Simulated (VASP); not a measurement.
# TiO2 (P4_2/mnm) in VASP: a series of runs

The runs below take TiO2 through single point, with r2SCAN+rVV10.

Everything below comes from runs of VASP 6.6.1. Logs are shortened: lines on timing, memory, paths and dates and some standing lists are left out, and cuts for length are marked.

**1. The cell of the first run**

It takes space group P4_2/mnm (No. 136, tetragonal). Conventional cell: a = 4.585 Å, b = 4.585 Å, c = 2.952 Å, α = 90.00°, β = 90.00°, γ = 90.00°. Within 2.6 Å of Ti (site symmetry mmm) lie 6 O at 1.95 to 1.97 Å. O (site symmetry m2m) has 3 Ti at 1.95 to 1.97 Å and 1 O at 2.54 Å within 2.6 Å.

**2. Single point, r2SCAN+rVV10**

The input, POSCAR:

```
TiO2
1.0
    4.5846765635      0.0000000000      0.0000000000
    0.0000000000      4.5846765635      0.0000000000
    0.0000000000      0.0000000000      2.9519173162
Ti O
2 4
Direct
    0.0000000000      0.0000000000      0.0000000000
    0.5000000000      0.5000000000      0.5000000000
    0.3042883062      0.3042883062      0.0000000000
    0.6957116938      0.6957116938      0.0000000000
    0.1957116938      0.8042883062      0.5000000000
    0.8042883062      0.1957116938      0.5000000000
```

The input, INCAR.step1:

```
SYSTEM = TiO2
PREC = Accurate ; ENCUT = 660
ISMEAR = 0 ; SIGMA = 0.02
LREAL = .False. ; LASPH = .True.
NELM = 120 ; NBANDS = 33
GGA = PE ; ALGO = Normal
EDIFF = 1E-5 ; LWAVE = .True.
LCHARG = .False. ; GGA_COMPAT = .False.
```

The input, INCAR.step2:

```
SYSTEM = TiO2
PREC = Accurate ; ENCUT = 660
EDIFF = 1E-6 ; ISMEAR = 0
SIGMA = 0.02 ; LREAL = .False.
LASPH = .True. ; NELM = 120
ALGO = Normal ; ISIF = 2
LWAVE = .False. ; LCHARG = .True.
METAGGA = R2SCAN ; LMIXTAU = .True.
LUSE_VDW = .True. ; IVDW_NL = 2
BPARAM = 11.95 ; CPARAM = 0.0093
LELF = .True. ; LVHAR = .True.
NBANDS = 33 ; ISTART = 1
GGA_COMPAT = .False.
```

The input, KPOINTS:

```
Automatic mesh
0
Gamma
  6 6 10
  0 0 0
```

Potentials or basis: VASP PAW PBE potentials, release 64 (Ti_sv, O).

On the command line:

```console
$ cat potpaw_PBE.64/Ti_sv/POTCAR potpaw_PBE.64/O/POTCAR > POTCAR
$ cp INCAR.step1 INCAR
$ mpirun -np 1 vasp_std > vasp.out
$ cp INCAR.step2 INCAR
$ mpirun -np 1 vasp_std > vasp.out
```

OUTCAR:

```text
SYSTEM = TiO2
   PREC = Accurate
   ENCUT = 660
   EDIFF = 1E-6
   ISMEAR = 0
   LREAL = .False.
   LASPH = .True.
   NELM = 120
   ISIF = 2
   METAGGA = R2SCAN
   IVDW_NL = 2
   BPARAM = 11.95
   ISTART = 1

 ion  position               nearest neighbor table
   1  0.000  0.000  0.000-   5 1.95   6 1.95   5 1.95   6 1.95   3 1.97   4 1.97
   2  0.500  0.500  0.500-   3 1.95   4 1.95   3 1.95   4 1.95   5 1.97   6 1.97
   3  0.304  0.304  0.000-   2 1.95   2 1.95   1 1.97
   4  0.696  0.696  0.000-   2 1.95   2 1.95   1 1.97
   5  0.196  0.804  0.500-   1 1.95   1 1.95   2 1.97
   6  0.804  0.196  0.500-   1 1.95   1 1.95   2 1.97

  LATTYP: Found a simple tetragonal cell.
 ALAT       =     4.5846765635
 C/A-ratio  =     0.6438659904

  Lattice vectors:

 A1 = (   4.5846765635,   0.0000000000,   0.0000000000)
 A2 = (   0.0000000000,   4.5846765635,   0.0000000000)
 A3 = (   0.0000000000,   0.0000000000,   2.9519173162)

Analysis of symmetry for initial positions (statically):
=====================================================================
 Subroutine PRICEL returns:
 Original cell was already a primitive cell.

 Routine SETGRP: Setting up the symmetry group for a
 simple tetragonal supercell.

 Subroutine GETGRP returns: Found 16 space group operations
 (whereof  8 operations were pure point group operations)
 out of a pool of 16 trial point group operations.

The static configuration has the point symmetry D_2h.
 The point group associated with its full space group is D_4h.

Analysis of symmetry for dynamics (positions and initial velocities):
=====================================================================
 Subroutine PRICEL returns:
 Original cell was already a primitive cell.

 Routine SETGRP: Setting up the symmetry group for a
 simple tetragonal supercell.

 Subroutine GETGRP returns: Found 16 space group operations
 (whereof  8 operations were pure point group operations)
 out of a pool of 16 trial point group operations.

The dynamic configuration has the point symmetry D_2h.
 The point group associated with its full space group is D_4h.

 Subroutine INISYM returns: Found 16 space group operations
 (whereof  8 operations are pure point group operations),
 and found     1 'primitive' translations

----------------------------------------------------------------------------------------

                                     Primitive cell

  volume of cell :      62.0471

  direct lattice vectors                    reciprocal lattice vectors
     4.584676564  0.000000000  0.000000000     0.218117895  0.000000000  0.000000000
     0.000000000  4.584676564  0.000000000     0.000000000  0.218117895  0.000000000
     0.000000000  0.000000000  2.951917316     0.000000000  0.000000000  0.338762876

  length of vectors
     4.584676564  4.584676564  2.951917316     0.218117895  0.218117895  0.338762876

  position of ions in fractional coordinates (direct lattice)
     0.000000000  0.000000000  0.000000000
     0.500000000  0.500000000  0.500000000
     0.304288306  0.304288306  0.000000000
     0.695711694  0.695711694  0.000000000
     0.195711694  0.804288306  0.500000000
     0.804288306  0.195711694  0.500000000

  ion indices of the primitive-cell ions
   primitive index   ion index
                 1           1
                 2           2
                 3           3
                 4           4
                 5           5
                 6           6

----------------------------------------------------------------------------------------

 KPOINTS: Automatic mesh

Automatic generation of k-mesh.
 Grid dimensions read from file:
 generate k-points for:    6    6   10

 Generating k-lattice:

  Cartesian coordinates                     Fractional coordinates (reciprocal lattice)
     0.036352982  0.000000000  0.000000000     0.166666667  0.000000000  0.000000000
     0.000000000  0.036352982  0.000000000     0.000000000  0.166666667  0.000000000
     0.000000000  0.000000000  0.033876288     0.000000000  0.000000000  0.100000000

  Length of vectors
     0.036352982  0.036352982  0.033876288

  Shift w.r.t. Gamma in fractional coordinates (k-lattice)
     0.000000000  0.000000000  0.000000000

 Subroutine IBZKPT returns following result:
 ===========================================

 Found     60 irreducible k-points:

 Following reciprocal coordinates:
            Coordinates               Weight
  0.000000  0.000000  0.000000      1.000000
  0.166667  0.000000  0.000000      4.000000
  0.333333  0.000000  0.000000      4.000000
  0.500000  0.000000  0.000000      2.000000
  0.166667  0.166667  0.000000      4.000000
  0.333333  0.166667  0.000000      8.000000
[... 16 lines left out ...]
  0.333333  0.000000  0.200000      8.000000
  0.500000  0.000000  0.200000      4.000000
 [... further k-points ...]
   k-points           NKPTS =     60   k-points in BZ     NKDIM =     60   number of bands    NBANDS=     33
   number of dos      NEDOS =    301   number of ions     NIONS =      6
   total plane-waves  NPLWV =  44800
   dimension x,y,z NGX =    40 NGY =   40 NGZ =   28
   dimension x,y,z NGXF=    80 NGYF=   80 NGZF=   56
   ions per type =               2   4
   NGX,Y,Z   is equivalent  to a cutoff of  14.50, 14.50, 15.77 a.u.
   NGXF,Y,Z  is equivalent  to a cutoff of  29.01, 29.01, 31.54 a.u.
 SYSTEM =  TiO2
   PREC   = accura    normal or accurate (medium, high low for compatibility)
   ISTART =      1    job   : 0-new  1-cont  2-samecut
   ICHARG =      0    charge: 1-file 2-atom 10-const
   ISPIN  =      1    spin polarized calculation?
   LNONCOLLINEAR =      F non collinear calculations
   LSORBIT =      F    spin-orbit coupling
   LASPH  =      T    aspherical Exc in radial PAW
   ENCUT  =  660.0 eV  48.51 Ry    6.96 a.u.   9.60  9.60  6.18*2*pi/ulx,y,z
   NELM   =    120;   NELMIN=  2; NELMDL=  0     # of ELM steps
   EDIFF  = 0.1E-05   stopping-criterion for ELM
   LREAL  =      F    real-space projection
   EDIFFG = 0.1E-04   stopping-criterion for IOM
   NSW    =      0    number of steps for IOM
   IBRION =     -1    ionic relax: 0-MD 1-quasi-New 2-CG
   NFREE  =      0    steps in history (QN), initial steepest desc. (CG)
   ISIF   =      2    stress and relaxation
   ISYM   =      2    0-nonsym 1-usesym 2-fastsym
   POTIM  = 0.5000    time-step for ionic-motion
   TEBEG  =    0.0;   TEEND  =   0.0 temperature during run
   PSTRESS=    0.0 pullay stress
   NELECT =      48.0000    total number of electrons
   NUPDOWN=      -1.0000    fix difference up-down
   EMIN   =  10.00;   EMAX   =-10.00  energy-range for DOS
   EFERMI =   0.00;   METHOD = LEGACY
   ISMEAR =     0;   SIGMA  =   0.02  broadening in eV -4-tet -1-fermi 0-gaus
   EFERMI_NEDOS =   21; number of points for ismear=-14 and -15
   IALGO  =     38    algorithm
   IMIX   =      4    mixing-type and parameters
     AMIX     =   0.40;   BMIX     =  1.00
     AMIX_MAG =   1.60;   BMIX_MAG =  1.00
  volume/ion in A,a.u.               =      10.34        69.79
  Fermi-wavevector in a.u.,A,eV,Ry     =   1.502847  2.839969 30.729418  2.258549
  Thomas-Fermi vector in A             =   2.614034
   LORBIT       =      0    0 simple, 1 ext, 2 COOP (PROOUT), +10 PAW based schemes
   METAGGA = R2SCAN    functional components
   LHFCALC =     F    Hartree Fock is set to
   AEXX    =    0.0000 exact exchange contribution
   IVDW_NL    =     2    kernel type
   BPARAM     =11.9500
   IVDW    =     0    specifies the selected vdW correction
   LEPSILON=     F    determine dielectric tensor
   LRPA    =     F    only Hartree local field effects (RPA)
 non-spin polarized calculation
 Gauss-broadening in eV      SIGMA  =   0.02
  energy-cutoff  :      660.00
  volume of cell :       62.05
 maximum number of plane-waves:      2432
 NGX is ok and might be reduce to    40
   NGX = 19   NGY = 19   NGZ = 13

 number of electron      48.0000002 magnetization

 Free energy of the ion-electron system (eV)
  ---------------------------------------------------
  ext. energy  EPLUGINS =         0.00000000
  ---------------------------------------------------
  free energy    TOTEN  =       -68.59511230 eV

  energy without entropy =      -68.59511230  energy(sigma->0) =      -68.59511230

 E-fermi :   4.8139     XC(G=0): -12.2535

 val. band max:        4.6065684495   @ k =   0.0000   0.0000   0.0000
 cond. band min:       6.8336767034   @ k =   0.0000   0.0000   0.0000
 fundamental gap:      2.2271082539
 Fermi energy:         4.8138567316

 k-point     1 :       0.0000    0.0000    0.0000
  band No.  band energies     occupation
      1     -54.5129      2.00000
      2     -54.4943      2.00000
      3     -29.7889      2.00000
      4     -29.7889      2.00000
      5     -29.6061      2.00000
      6     -29.6061      2.00000
[... 25 lines left out ...]
     32      11.6240      0.00000
     33      11.6240      0.00000

 k-point     2 :       0.1667    0.0000    0.0000
  band No.  band energies     occupation
      1     -54.5116      2.00000
      2     -54.4955      2.00000
      3     -29.7789      2.00000
      4     -29.7780      2.00000
      5     -29.6182      2.00000
      6     -29.6172      2.00000
[... 25 lines left out ...]
     32      11.5226      0.00000
     33      11.5440      0.00000

 k-point     3 :       0.3333    0.0000    0.0000
  band No.  band energies     occupation
      1     -54.5082      2.00000
      2     -54.4989      2.00000
      3     -29.7524      2.00000
      4     -29.7500      2.00000
      5     -29.6485      2.00000
      6     -29.6460      2.00000
[... 25 lines left out ...]
     32      11.3183      0.00000
     33      11.3598      0.00000

 k-point     4 :       0.5000    0.0000    0.0000
  band No.  band energies     occupation
      1     -54.5035      2.00000
      2     -54.5035      2.00000
      3     -29.7285      2.00000
      4     -29.7285      2.00000
      5     -29.6711      2.00000
      6     -29.6711      2.00000
[... 25 lines left out ...]
     32      11.1228      0.00000
     33      11.2341      0.00000

 k-point     5 :       0.1667    0.1667    0.0000
  band No.  band energies     occupation
      1     -54.5105      2.00000
      2     -54.4966      2.00000
      3     -29.7921      2.00000
      4     -29.7486      2.00000
      5     -29.6492      2.00000
      6     -29.6042      2.00000
[... 604 lines left out ...]
 k-point    22 :       0.1667    0.0000    0.2000
  band No.  band energies     occupation
      1     -54.4957      2.00000
      2     -54.4826      2.00000
      3     -29.7523      2.00000
      4     -29.7366      2.00000
      5     -29.7141      2.00000
      6     -29.7090      2.00000
[... 25 lines left out ...]
     32      10.9065      0.00000
     33      11.1065      0.00000

 k-point    23 :       0.3333    0.0000    0.2000
  band No.  band energies     occupation
      1     -54.4929      2.00000
      2     -54.4853      2.00000
      3     -29.7538      2.00000
      4     -29.7324      2.00000
      5     -29.7054      2.00000
      6     -29.6900      2.00000
[... 25 lines left out ...]
     32      10.4987      0.00000
     33      11.1164      0.00000

 k-point    24 :       0.5000    0.0000    0.2000
  band No.  band energies     occupation
      1     -54.4891      2.00000
      2     -54.4891      2.00000
      3     -29.7449      2.00000
      4     -29.7449      2.00000
      5     -29.6848      2.00000
      6     -29.6848      2.00000
[... 25 lines left out ...]
     32      10.3035      0.00000
     33      11.5407      0.00000

 [... further k-points ...]
[... 5 lines left out ...]
  --------------------------------------------------------------------------------------
  -------------------------------------------------------------------------------------
  Total        0.2733597      0.2733597      0.5167916     -0.0000000      0.0000000      0.0000000
  in kB        7.0586789      7.0586789     13.3445647     -0.0000000      0.0000000      0.0000000
  external PRESSURE =       9.1539741 kB  Pullay stress =       0.0000000 kB

 VOLUME and BASIS-vectors are now :
 -----------------------------------------------------------------------------
  energy-cutoff  :      660.00
  volume of cell :       62.05
      direct lattice vectors                 reciprocal lattice vectors
     4.584676564  0.000000000  0.000000000     0.218117895  0.000000000  0.000000000
     0.000000000  4.584676564  0.000000000     0.000000000  0.218117895  0.000000000
     0.000000000  0.000000000  2.951917316     0.000000000  0.000000000  0.338762876

 POSITION                                       TOTAL-FORCE (eV/Angst)
 -----------------------------------------------------------------------------------
      0.00000      0.00000      0.00000         0.000000      0.000000      0.000000
      2.29234      2.29234      1.47596         0.000000      0.000000      0.000000
      1.39506      1.39506      0.00000        -0.016939     -0.016939     -0.000000
      3.18961      3.18961      0.00000         0.016939      0.016939      0.000000
      0.89727      3.68740      1.47596         0.016939     -0.016939      0.000000
      3.68740      0.89727      1.47596        -0.016939      0.016939      0.000000
 -----------------------------------------------------------------------------------
    total drift:                                0.000000     -0.000000     -0.000000

  FREE ENERGIE OF THE ION-ELECTRON SYSTEM (eV)
  ---------------------------------------------------
  free  energy   TOTEN  =       -68.5951122968 eV

  energy  without entropy=      -68.5951122968  energy(sigma->0) =      -68.59511230
```

Wall time 24 min (1 thread of Oxide Virtual Turin-like, shared host); peak memory 0.45 GiB.

What came out:

| Property | Result |
| --- | --- |
| Free energy | -68.5951 eV |
| Pressure | 0.9 GPa |
| Largest force | 0.024 eV/Å |
| Band gap on the k mesh | 2.23 eV |

Forces in eV/Å, atoms in the order of the input:
```
Ti   0.000  0.000  0.000
Ti   0.000  0.000  0.000
O   -0.017 -0.017  0.000
O    0.017  0.017  0.000
O    0.017 -0.017  0.000
O   -0.017  0.017  0.000
```

Caveat: the PAW data sets were made with another functional, which shifts forces and pressure a little. A k mesh can miss the band edges.

**3. Single point, r2SCAN+rVV10**

POSCAR is that of step 2.

The input, INCAR.step1:

```
PREC = Accurate ; ENCUT = 660
ISMEAR = 0 ; SIGMA = 0.02
LREAL = False ; LASPH = True
NELM = 120 ; NBANDS = 33
GGA = PE ; ALGO = Normal
EDIFF = 1E-5 ; LWAVE = True
LCHARG = False ; GGA_COMPAT = False
```

The input, INCAR.step2:

```
PREC = Accurate ; ENCUT = 660
EDIFF = 1E-6 ; ISMEAR = 0
SIGMA = 0.02 ; LREAL = False
LASPH = True ; NELM = 120
ALGO = Normal ; ISIF = 2
LWAVE = False ; LCHARG = False
METAGGA = R2SCAN ; LMIXTAU = True
LUSE_VDW = True ; IVDW_NL = 2
BPARAM = 11.95 ; CPARAM = 0.0093
NBANDS = 33 ; ISTART = 1
GGA_COMPAT = False
```

The input, KPOINTS:

```
regular mesh
0
Gamma
  6 6 10
```

Potentials or basis: VASP PAW PBE potentials, release 64 (Ti_sv, O).

On the command line:

```console
$ cat potpaw_PBE.64/Ti_sv/POTCAR potpaw_PBE.64/O/POTCAR > POTCAR
$ cp INCAR.step1 INCAR
$ mpirun -np 1 vasp_std > vasp.out
$ cp INCAR.step2 INCAR
$ mpirun -np 1 vasp_std > vasp.out
```

OUTCAR:

```text
PREC = Accurate
   ENCUT = 660
   EDIFF = 1E-6
   ISMEAR = 0
   LREAL = False
   LASPH = True
   NELM = 120
   ISIF = 2
   METAGGA = R2SCAN
   IVDW_NL = 2
   BPARAM = 11.95
   ISTART = 1

 ion  position               nearest neighbor table
   1  0.000  0.000  0.000-   5 1.95   6 1.95   5 1.95   6 1.95   3 1.97   4 1.97
   2  0.500  0.500  0.500-   3 1.95   4 1.95   3 1.95   4 1.95   5 1.97   6 1.97
   3  0.304  0.304  0.000-   2 1.95   2 1.95   1 1.97
   4  0.696  0.696  0.000-   2 1.95   2 1.95   1 1.97
   5  0.196  0.804  0.500-   1 1.95   1 1.95   2 1.97
   6  0.804  0.196  0.500-   1 1.95   1 1.95   2 1.97

  LATTYP: Found a simple tetragonal cell.
 ALAT       =     4.5846765635
 C/A-ratio  =     0.6438659904

  Lattice vectors:

 A1 = (   4.5846765635,   0.0000000000,   0.0000000000)
 A2 = (   0.0000000000,   4.5846765635,   0.0000000000)
 A3 = (   0.0000000000,   0.0000000000,   2.9519173162)

Analysis of symmetry for initial positions (statically):
=====================================================================
[... 180 lines left out ...]
  ---------------------------------------------------
  free energy    TOTEN  =       -68.59511230 eV

  energy without entropy =      -68.59511230  energy(sigma->0) =      -68.59511230

 E-fermi :   4.8139     XC(G=0): -12.2535

 val. band max:        4.6065684495   @ k =   0.0000   0.0000   0.0000
 cond. band min:       6.8336767034   @ k =   0.0000   0.0000   0.0000
 fundamental gap:      2.2271082539
 Fermi energy:         4.8138567316

 k-point     1 :       0.0000    0.0000    0.0000
  band No.  band energies     occupation
      1     -54.5129      2.00000
      2     -54.4943      2.00000
      3     -29.7889      2.00000
      4     -29.7889      2.00000
      5     -29.6061      2.00000
      6     -29.6061      2.00000
[... 853 lines left out ...]
     32      10.3035      0.00000
     33      11.5407      0.00000

 [... further k-points ...]
[... 5 lines left out ...]
  --------------------------------------------------------------------------------------
  -------------------------------------------------------------------------------------
  Total        0.2733597      0.2733597      0.5167916     -0.0000000      0.0000000      0.0000000
  in kB        7.0586789      7.0586789     13.3445647     -0.0000000      0.0000000      0.0000000
  external PRESSURE =       9.1539741 kB  Pullay stress =       0.0000000 kB

 VOLUME and BASIS-vectors are now :
 -----------------------------------------------------------------------------
  energy-cutoff  :      660.00
  volume of cell :       62.05
      direct lattice vectors                 reciprocal lattice vectors
     4.584676564  0.000000000  0.000000000     0.218117895  0.000000000  0.000000000
     0.000000000  4.584676564  0.000000000     0.000000000  0.218117895  0.000000000
     0.000000000  0.000000000  2.951917316     0.000000000  0.000000000  0.338762876

 POSITION                                       TOTAL-FORCE (eV/Angst)
 -----------------------------------------------------------------------------------
      0.00000      0.00000      0.00000         0.000000      0.000000      0.000000
      2.29234      2.29234      1.47596         0.000000      0.000000      0.000000
      1.39506      1.39506      0.00000        -0.016939     -0.016939     -0.000000
      3.18961      3.18961      0.00000         0.016939      0.016939      0.000000
      0.89727      3.68740      1.47596         0.016939     -0.016939      0.000000
      3.68740      0.89727      1.47596        -0.016939      0.016939      0.000000
 -----------------------------------------------------------------------------------
    total drift:                                0.000000     -0.000000     -0.000000

  FREE ENERGIE OF THE ION-ELECTRON SYSTEM (eV)
  ---------------------------------------------------
  free  energy   TOTEN  =       -68.5951122968 eV

  energy  without entropy=      -68.5951122968  energy(sigma->0) =      -68.59511230
```

It took 23 min on 1 thread of Oxide Virtual Turin-like, shared host; peak memory 0.44 GiB.

What came out:

```yaml
Free_energy: -68.5951 eV
Pressure: 0.9 GPa
Largest_force: 0.024 eV/Å
Band_gap_on_the_k_mesh: 2.23 eV
```

Forces in eV/Å, atoms in the order of the input:
```
Ti   0.000  0.000  0.000
Ti   0.000  0.000  0.000
O   -0.017 -0.017  0.000
O    0.017  0.017  0.000
O    0.017 -0.017  0.000
O   -0.017  0.017  0.000
```

Caveat: the PAW data sets were made with another functional, which shifts forces and pressure a little. A k mesh can miss the band edges.
